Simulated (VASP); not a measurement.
Input of a VASP 6.6.1 run:

File INCAR:

```
ALGO = Normal
EDIFF = 1E-6
ENCUT = 600
GGA = PE
GGA_COMPAT = False
ISIF = 2
ISMEAR = 0
LASPH = True
LCHARG = False
LREAL = False
LWAVE = False
NBANDS = 24
NELM = 120
PREC = Accurate
SIGMA = 0.01
```

Contents of KPOINTS:

```
k-points
0
Gamma
  4 4 2
```

POSCAR

```
TaN
1.0
    2.9217699809      0.0000000000      0.0000000000
   -1.4608849905      2.5303270275      0.0000000000
    0.0000000000      0.0000000000      5.9165150000
Ta N
2 2
Direct
    0.0000000000      0.0000000000      0.5000000000
    0.0000000000      0.0000000000      0.0000000000
    0.3333333333      0.6666666667      0.2500000000
    0.6666666667      0.3333333333      0.7500000000
```

Potentials or basis: VASP PAW PBE potentials, release 64 (Ta_pv, N).

Launch:

```bash
$ cat potpaw_PBE.64/Ta_pv/POTCAR potpaw_PBE.64/N/POTCAR > POTCAR
$ mpirun -np 1 vasp_std > vasp.out
```

Predict the pressure.

0.0 GPa.

Estimate the band gap on the k mesh.

zero (filled and empty bands touch).

Stress tensor (GPa, compression positive):
```
 1.45  0.00  0.00
 0.00  1.45  0.00
 0.00  0.00 -2.95
```

Caveat: the k points lie up to 0.62 Å⁻¹ apart; spin-orbit coupling is left out, which moves the levels of the heavy elements.

Run time: the PBE single point behind this (4 atoms in its input) took 17 s (wall time) on one MPI rank of Intel Xeon 8259CL. The host was shared with other jobs, which can slow a run.
